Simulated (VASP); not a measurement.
Crystal: Y2Si2F.

```xyz
5
Lattice="4.1656 0.0000 0.0000 0.0000 4.1656 0.0000 0.0000 0.0000 5.6505" Properties=species:S:1:pos:R:3 pbc="T T T"
Y     2.0828    2.0828    1.3561
Y     2.0828    2.0828    4.2944
Si    0.0000    2.0828    2.8253
Si    2.0828    0.0000    2.8253
F     0.0000    0.0000    0.0000
```

The cell was generated, and may not be a known phase.

* Program: VASP 6.6.1
* Task: relaxation of cell and atoms
* Functional: PBE
* Potentials or basis: VASP PAW PBE potentials, release 64 (Y_sv, Si, F)
* Cutoff: 600 eV
* k mesh: 4 × 4 × 4
* Occupations: gaussian, width 0.1 eV
* Spin: no spin polarisation

At the start: pressure 19.2 GPa; volume 19.61 Å³/atom.

Problem. How do energy, volume and symmetry change on relaxing?

Solution. Over 12 steps the energy falls by 951.2 meV/atom and the volume is 20.50 Å³/atom (+4.5 %); space group P4/mmm (No. 123, to 0.1 Å) before and after.

The path:
```tsv
step	energy change (eV)	largest force (eV/Å)	pressure (GPa)	volume (Å³)
1	0.0000	3.0907	19.23	98.05
2	-2.1362	2.3652	-7.97	134.21
3	-2.3675	1.5999	-4.83	123.92
4	-3.9685	0.6847	-5.95	120.95
5	-4.3907	0.5892	-6.97	118.20
6	-4.4182	0.5892	-7.08	117.60
7	-4.6313	1.2114	4.85	99.36
8	-4.7272	0.4743	-0.25	105.33
9	-4.7471	0.2600	-0.20	104.11
10	-4.7507	0.1212	-0.15	103.34
11	-4.7560	0.0545	0.16	102.66
12	-4.7562	0.0352	0.25	102.48
```

Final structure:
```
CELL_PARAMETERS angstrom
3.66438 0.00000 0.00000
0.00000 3.66438 0.00000
0.00000 0.00000 7.63198
ATOMIC_POSITIONS crystal
Y 0.50000 0.50000 0.22390
Y 0.50000 0.50000 0.77610
Si 0.00000 0.50000 0.50000
Si 0.50000 0.00000 0.50000
F 0.00000 0.00000 0.00000
```

Caveat: the k points lie up to 0.43 Å⁻¹ apart in the final cell, too coarse for converged energies and pressures of a metal; a cell axis changed by over 15 % at a fixed basis, so the end point is rough; an odd number of electrons without spin polarisation forces a metal; a magnetic or distorted state may lie lower.

Run time: the PBE cell relaxation behind this (5 atoms in its input) took 8.1 min (wall time) on one MPI rank of AMD EPYC 7R13 (Zen 3). Command: `mpirun -np 1 vasp_std > vasp.out`. The host was shared, so the time is rough.
